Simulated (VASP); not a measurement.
# CaH: relaxation of cell and atoms with PBE

Crystal: CaH.

```
Ca H
1.0
     3.71888    0.00000    0.00000
    -1.85944    3.22064    0.00000
     0.00000    0.00000    4.69898
Ca H
2 2
Direct
  0.33333 0.66667 0.25000
  0.66667 0.33333 0.75000
  0.00000 0.00000 0.00000
  0.00000 0.00000 0.50000
```

The cell was generated, and may not be a known phase.

```json
{"Program": "VASP 6.6.1", "Task": "relaxation of cell and atoms", "Functional": "PBE", "Potentials or basis": "VASP PAW PBE potentials, release 64 (Ca_sv, H)", "Cutoff": "600 eV", "k mesh": "6 × 6 × 4", "Occupations": "gaussian, width 0.1 eV", "Spin": "no spin polarisation", "Dipole correction": "no", "Further INCAR settings": "ALGO = Normal; EDIFF = 1e-06; IBRION = 2; EDIFFG = -0.04; NSW = 90; ISIF = 3"}
```

```json
{
 "Relaxed volume": "17.40 Å³/atom",
 "Relaxed cell": "a = 3.717 Å, b = 3.717 Å, c = 5.815 Å, α = 90.00°, β = 90.00°, γ = 120.00°",
 "Space group after relaxing (to 0.1 Å)": "P6_3/mmc (No. 194)",
 "Energy gained by relaxing": "170.2 meV/atom",
 "Ionic steps": "8",
 "Pressure after relaxing": "-0.1 GPa",
 "Band gap on the k mesh": "zero (bands 11 and 12 overlap by 1.55 eV)"
}
```

Step by step:
```
step  energy change (eV)  largest force (eV/Å)  pressure (GPa)  volume (Å³)
   1              0.0000                0.0000            8.92        56.28
   2             -0.4027                0.0000            3.73        62.84
   3             -0.5953                0.0000           -0.98        71.94
   4             -0.5971                0.0000           -1.51        73.23
   5             -0.6520                0.0000           -1.05        71.86
   6             -0.6802                0.0000           -0.32        70.11
   7             -0.6802                0.0000           -0.27        70.04
   8             -0.6808                0.0000           -0.06        69.58
```

Final structure:
```xyz
4
Lattice="3.7171 0.0000 0.0000 -1.8585 3.2191 0.0000 0.0000 0.0000 5.8150" Properties=species:S:1:pos:R:3 pbc="T T T"
Ca    0.0000    2.1461    1.4538
Ca    1.8585    1.0730    4.3612
H     0.0000    0.0000    0.0000
H     0.0000    0.0000    2.9075
```

Levels at points of the mesh, in eV from the Fermi level:
| k point | band 8 | band 9 | band 10 | band 11 | band 12 | band 13 | band 14 | band 15 |
| --- | --- | --- | --- | --- | --- | --- | --- | --- |
| (0.00, 0.00, 0.00) | -22.41 | -6.76 | -3.83 | -1.27 | 2.28 | 2.28 | 2.61 | 2.93 |
| (0.50, 0.00, 0.00) | -22.43 | -4.83 | -3.77 | -1.44 | 0.21 | 1.42 | 1.99 | 2.04 |
| (0.00, 0.00, 0.50) | -22.43 | -5.67 | -5.67 | 1.10 | 1.10 | 2.29 | 2.29 | 2.29 |
| (0.50, 0.00, 0.50) | -22.47 | -4.41 | -4.41 | -0.30 | -0.30 | 1.30 | 1.30 | 2.95 |

It took 6.2 min on 1 thread of AMD EPYC 7R13, on a shared host, peak memory 0.17 GiB.

Caveat: the volume moved by over 15 % at a fixed basis, so the end points are rough.
